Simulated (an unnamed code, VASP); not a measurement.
**One calculation of BeZn2S2O, two programs**

```
CELL_PARAMETERS angstrom
3.78127 0.00000 0.00000
0.00000 3.78127 0.00000
0.00000 0.00000 6.30113
ATOMIC_POSITIONS crystal
Be 0.00000 0.00000 0.00000
Zn 0.00000 0.50000 0.00000
Zn 0.50000 0.00000 0.00000
S 0.00000 0.00000 0.72022
S 0.00000 0.00000 0.27978
O 0.50000 0.50000 0.00000
```

Alike in both runs: task relaxation of cell and atoms; functional PBE; k mesh 4 × 4 × 4; occupations gaussian, width 0.1 eV; no spin polarisation.

|  | VASP | unnamed code |
| --- | --- | --- |
| version | VASP 6.6.1 | unnamed code |
| potentials or method | VASP PAW PBE potentials, release 64 (Be, Zn, S, O), cutoff 600 eV | scalar-relativistic, plane waves, PAW |
| valence electrons in the cell | 44 | 44 |

|  | VASP | unnamed code | unnamed code less VASP |
| --- | --- | --- | --- |
| gap on the k mesh at the Fermi level, each at its own relaxed structure (eV) | 1.48 | 1.45 | -0.031 |
| relaxed volume (Å³/atom) | 23.22 | 23.52 | +0.302 |
| relaxed length of the cell vector where the two differ most in proportion (Å) | 7.409 | 7.469 | +0.0599 |

Noted on VASP's run: the volume moved by over 15 %.

Run times:

- unnamed code: 83 s of wall time on 1 thread of an Intel Xeon at 2.7 GHz, started by `dft run input.yaml --threads 1 --pin off --max-ram 2560MiB --backend cpu --events-out ev --progress --plain --runs-dir out`.

Each run was timed once on a host shared with other jobs, which can slow it. The unnamed code's time covers its whole relaxation, of 11 steps. The unnamed code was a development build.
